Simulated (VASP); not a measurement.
The system is PtSe.

```
Pt Se
1.0
     3.70187    0.00000    0.00000
    -1.85094    3.20591    0.00000
     0.00000    0.00000    3.61284
Pt Se
1 1
Direct
  0.00000 0.00000 0.00000
  0.66667 0.33333 0.50000
```

```yaml
Program: VASP 6.6.1
Task: relaxation of cell and atoms
Functional: PBE0
Potentials_or_basis: VASP PAW PBE potentials, release 64 (Pt, Se)
Cutoff: 500 eV
k_mesh: 4 × 4 × 4
Occupations: fermi-dirac, width 0.05 eV
Spin: no spin polarisation
```

At the start: pressure -15.8 GPa; volume 21.44 Å³/atom.

Q: How do energy, volume and symmetry change on relaxing?

A: Over 12 steps the energy falls by 223.7 meV/atom and the volume is 18.56 Å³/atom (-13.4 %); space group P-6m2 (No. 187, to 0.1 Å) before and after.

The path:
| step | energy change (eV) | largest force (eV/Å) | pressure (GPa) | volume (Å³) |
| --- | --- | --- | --- | --- |
| 1 | 0.0000 | 0.0000 | -15.79 | 42.88 |
| 2 | 0.1438 | 0.0000 | 37.49 | 31.02 |
| 3 | -0.3981 | 0.0000 | -0.32 | 36.63 |
| 4 | -0.3986 | 0.0000 | 0.30 | 36.48 |
| 5 | -0.3986 | 0.0000 | 0.81 | 36.36 |
| 6 | -0.4137 | 0.0000 | 0.70 | 36.49 |
| 7 | -0.4429 | 0.0000 | 0.60 | 36.81 |
| 8 | -0.4147 | 0.0000 | 2.56 | 37.07 |
| 9 | -0.4470 | 0.0000 | 0.72 | 36.92 |
| 10 | -0.4470 | 0.0000 | 0.76 | 36.93 |
| 11 | -0.4428 | 0.0000 | -2.34 | 37.76 |
| 12 | -0.4475 | 0.0000 | 0.00 | 37.12 |

Final structure:
```
Pt Se
1.0
     3.72262    0.00000    0.00000
    -1.86131    3.22389    0.00000
     0.00000    0.00000    3.09319
Pt Se
1 1
Direct
  0.00000 0.00000 0.00000
  0.66667 0.33333 0.50000
```

Caveat: the k points lie up to 0.51 Å⁻¹ apart in the final cell, too coarse for converged energies and pressures of a metal; the PAW data sets were made with another functional, which shifts forces and pressure a little.

The PBE0 cell relaxation behind this (2 atoms in its input) took 25 min on 8 MPI ranks of Intel Xeon Platinum 8375C (Ice Lake). Launch command: `mpirun -np 8 vasp_std > vasp.out`. The host was shared, so the time is rough.
